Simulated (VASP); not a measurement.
A run of VASP 6.6.1 is set up as follows.

Contents of INCAR:

```
ALGO     = Normal         # electronic algorithm
DIPOL    = 0.5 0.5 0.500
EDIFF    = 1E-6           # SCF threshold, eV
ENCUT    = 520            # plane-wave cutoff, eV
GGA      = PE             # functional
IDIPOL   = 3            
ISIF     = 2              # what is computed and relaxed
ISMEAR   = 0              # smearing method
LASPH    = T              # aspherical terms in the spheres
LCHARG   = F              # write CHGCAR
LDIPOL   = T            
LREAL    = F              # projectors in reciprocal space
LWAVE    = F              # write WAVECAR
NBANDS   = 15             # bands
NELM     = 80             # most SCF steps
PREC     = Accurate       # precision mode
SIGMA    = 0.1            # smearing width, eV
```

File KPOINTS:

```
k-points
0
Gamma
  8 6 1
```

POSCAR

```
SiO2
1.0
    2.4139130000      0.0000000000      0.0000000000
    0.0000000000      3.5979380000      0.0000000000
    0.0000000000      0.0000000000     16.0000000000
Si O
1 2
Direct
    0.5000000000      0.0000000000      0.5000000000
    0.5000000000      0.6712173200      0.5507186800
    0.5000000000      0.3287826800      0.4492813200
```

Potentials or basis: VASP PAW PBE potentials, release 64 (Si, O).

Run with:

```sh
$ cat potpaw_PBE.64/Si/POTCAR potpaw_PBE.64/O/POTCAR > POTCAR
$ mpirun -np 1 vasp_std > vasp.out
```

Q: Predict the largest force.

A: 7.298 eV/Å.

Forces in eV/Å, atoms in the order of the input:
```
Si   0.000  0.000  0.000
O    0.000 -2.937  6.681
O    0.000  2.937 -6.681
```

The PBE single point behind this (3 atoms in its input) needed 29 s of wall time on one MPI rank of Intel Xeon 6975P-C (Granite Rapids). The host was shared with other jobs, which can slow a run.
